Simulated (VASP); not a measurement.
Write the native input for VASP 6.6.1 that does the following.

| Property | Result |
| --- | --- |
| Task | single point |
| Functional | PBE |
| Potentials or basis | VASP PAW PBE potentials, release 64 (Li_sv, Ta_pv, O) |
| Cutoff | 750 eV |
| k mesh | 6 × 6 × 2 |
| Occupations | gaussian, width 0.1 eV |
| Spin | no spin polarisation |
| Dipole correction | no |
| Further INCAR settings | ALGO = Normal; EDIFF = 1e-06; NBANDS = 36 |

The structure of LiTaO2 lies in POSCAR:

```
LiTaO2
1.0
    3.1465189900      0.0000000000      0.0000000000
    0.0000000000      3.1465189900      0.0000000000
    0.0000000000      0.0000000000      8.4896697400
Li Ta O
2 2 4
Direct
    0.5000000000      0.5000000000      0.5000000000
    0.0000000000      0.0000000000      0.5000000000
    0.5000000000      0.0000000000      0.8159209500
    0.0000000000      0.5000000000      0.1840790500
    0.5000000000      0.0000000000      0.5953276800
    0.0000000000      0.5000000000      0.4046723200
    0.0000000000      0.5000000000      0.8249592800
    0.5000000000      0.0000000000      0.1750407200
```

The cell was generated, and may not be a known phase.

The input as run:

INCAR

```
PREC = Accurate
ENCUT = 750
EDIFF = 1E-6
ISMEAR = 0
SIGMA = 0.1
LREAL = F
LASPH = T
NELM = 120
ALGO = Normal
ISIF = 2
LWAVE = F
LCHARG = F
GGA = PE
NBANDS = 36
GGA_COMPAT = F
```

KPOINTS

```
Automatic mesh
0
Gamma
  6 6 2
```

Potentials or basis: VASP PAW PBE potentials, release 64 (Li_sv, Ta_pv, O).

Launch:

```sh
$ cat potpaw_PBE.64/Li_sv/POTCAR potpaw_PBE.64/Ta_pv/POTCAR potpaw_PBE.64/O/POTCAR > POTCAR
$ mpirun -np 1 vasp_std > vasp.out
```

It gave:

```yaml
Pressure: 4.1 GPa
Largest_force: 3.681 eV/Å
Band_gap_on_the_k_mesh: zero (bands 26 and 27 overlap by 1.63 eV)
```

Caveat: the k points lie up to 0.37 Å⁻¹ apart, too coarse for converged energies and pressures of a metal; spin-orbit coupling is left out, which moves the levels of the heavy elements; forces of over 1 eV/Å act on the atoms, so gaps and moduli don't describe the material at rest.

Run time: 100 s on 1 thread of Oxide Virtual Turin-like Processor (shared host), peak memory 0.26 GiB.
